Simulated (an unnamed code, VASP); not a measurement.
# One calculation of HfO2, two programs

```
Hf O
1.0
     5.22890    0.00000    0.00000
     0.00000    5.01791    0.00000
     0.00000    0.00000    5.04223
Hf O
4 8
Direct
  0.03290 0.26755 0.24231
  0.46710 0.26755 0.74231
  0.53290 0.73245 0.24231
  0.96710 0.73245 0.74231
  0.36801 0.07171 0.37990
  0.13199 0.07171 0.87990
  0.73397 0.45969 0.49079
  0.76603 0.45969 0.99079
  0.26603 0.54031 0.99079
  0.23397 0.54031 0.49079
  0.86801 0.92829 0.37990
  0.63199 0.92829 0.87990
```

Change from the starting cell: polar distortion scaled by 1.00.

Alike in both runs: task single point; functional PBEsol; k mesh 6 × 6 × 6; no spin polarisation.

|  | VASP | unnamed code |
| --- | --- | --- |
| version | VASP 6.6.1 | unnamed code |
| potentials or method | VASP PAW PBE potentials, release 64 (Hf_pv, O) | scalar-relativistic, plane waves, PAW |
| plane-wave cutoff (eV) | 520 | 420 |
| occupations | gaussian, width 0.01 eV | fixed |
| valence electrons in the cell | 88 | 152 |

|  | VASP | unnamed code | unnamed code less VASP |
| --- | --- | --- | --- |
| gap on the k mesh at the Fermi level (eV) | 4.31 | 4.36 | +0.042 |
| least direct gap on the mesh (eV) | 4.54 | 4.58 | +0.035 |
| pressure (GPa) | -3.2 | 0.0 | +3.25 |
| traceless stress, the component that is largest in VASP (GPa) | -0.09 | 0.00 | +0.089 |
| rms of the force components (eV/Å) | 0.028 | 0.000 | -0.0279 |

VASP's potentials were made for PBE, not for PBEsol, and the unnamed code warns of the same on its side. Atom by atom the forces differ by 0.028 eV/Å (rms over components). VASP's potentials hold 88 valence electrons a cell and the unnamed code's 152, so a difference there can come from the potentials and not from the codes.

Spin-orbit coupling is off throughout.

Cost of the runs:

- unnamed code: 16 s of wall time on 8 threads of an Intel Xeon 6975P-C (Granite Rapids), started by `dft run input.yaml --threads 8 --pin off --max-ram 22528MiB --backend cpu --events-out ev --progress --plain --runs-dir out`.

Each time is that of a single run on a shared host, so it is rough. A time includes anything else that the run computed. The unnamed code was a development build. These times show the scale of the cost.
